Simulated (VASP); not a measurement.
Here is a VASP 6.6.1 calculation.

The input INCAR:

```
SYSTEM = Mg3TiN3
  PREC = Accurate
  ENCUT = 600
  EDIFF = 1E-6
  ISMEAR = 0
  SIGMA = 0.1
  LREAL = .False.
  LASPH = .True.
  NELM = 120
  ALGO = Normal
  ISIF = 2
  LWAVE = .False.
  LCHARG = .False.
  GGA = PE
  NBANDS = 26
  GGA_COMPAT = .False.
```

KPOINTS

```
Automatic mesh
0
Gamma
  6 6 6
  0 0 0
```

The input POSCAR:

```
Mg3TiN3
1.0
    3.0284124003      1.7484547145      2.4750969732
   -3.0284124003      1.7484547145      2.4750969732
    0.0000000000     -3.4969094291      2.4750969732
Mg Ti N
3 1 3
Direct
    0.5011614423      0.9971498150      0.5011614423
    0.9971498150      0.5011614423      0.5011614423
    0.5011614423      0.5011614423      0.9971498150
    0.0194740391      0.0194740391      0.0194740391
    0.9968658987      0.4873962749      0.9968658987
    0.4873962749      0.9968658987      0.9968658987
    0.9968658987      0.9968658987      0.4873962749
```

Potentials or basis: VASP PAW PBE potentials, release 64 (Mg, Ti_sv, N).

The run is started by

```bash
$ cat potpaw_PBE.64/Mg/POTCAR potpaw_PBE.64/Ti_sv/POTCAR potpaw_PBE.64/N/POTCAR > POTCAR
$ mpirun -np 1 vasp_std > vasp.out
```

(1) What does it give for the largest force?

(2) What does it give for the band gap on the k mesh?

(3) What does it give for the pressure?

Answers

(1) 0.023 eV/Å.

(2) zero (an odd number of electrons rules out a gap without spin polarisation).

(3) 3.5 GPa.

Caveat: the cell stands under pressure; an odd number of electrons without spin polarisation forces a metal; a magnetic or distorted state may lie lower.

Time and hardware: the PBE single point behind this (7 atoms in its input) needed 99 s (wall time) on one MPI rank of Intel Xeon (Emerald Rapids). The host was shared with other jobs.
